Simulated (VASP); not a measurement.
Here is a VASP 6.6.1 calculation.

INCAR

```
PREC     = Accurate       # precision mode
ENCUT    = 600            # plane-wave cutoff, eV
EDIFF    = 1E-6           # SCF threshold, eV
ISMEAR   = 0              # smearing method
SIGMA    = 0.2            # smearing width, eV
LREAL    = False          # projectors in reciprocal space
LASPH    = True           # aspherical terms in the spheres
NELM     = 200            # most SCF steps
ALGO     = Normal         # electronic algorithm
ISIF     = 2              # what is computed and relaxed
LWAVE    = False          # write WAVECAR
LCHARG   = False          # write CHGCAR
GGA      = PE             # functional
NBANDS   = 19             # bands
GGA_COMPAT= False        
LMAXMIX  = 6              # l up to which the mixer works
```

KPOINTS

```
Automatic mesh
0
Gamma
  6 6 4
```

The input POSCAR:

```
Ho2O
1.0
    3.3115350753      0.0000000000      0.0000000000
   -1.6557675376      2.8678735007      0.0000000000
    0.0000000000      0.0000000000      6.2486722364
Ho O
2 1
Direct
    0.3333333333      0.6666666667      0.7509667658
    0.3333333333      0.6666666667      0.2490332342
    0.0000000000      0.0000000000      0.0000000000
```

Potentials or basis: VASP PAW PBE potentials, release 64 (Ho_3, O), 4f in core.

Run with:

```bash
$ cat potpaw_PBE.64/Ho_3/POTCAR potpaw_PBE.64/O/POTCAR > POTCAR
$ mpirun -np 1 vasp_std > vasp.out
```

(1) What does it give for the pressure?

(2) What does it give for the band gap on the k mesh?

Answers

(1) 0.4 GPa.

(2) zero (bands 12 and 13 overlap by 0.46 eV).

Caveat: the k points lie up to 0.37 Å⁻¹ apart; spin-orbit coupling is left out, which moves the levels of the heavy elements; the 4f electrons are frozen in the core, so they carry no moment and show no levels; the run has no spin polarisation.

Run time: the PBE single point behind this (3 atoms in its input) needed 50 s of wall time on one MPI rank of Intel Xeon 8259CL. The host was shared, so the time is rough.
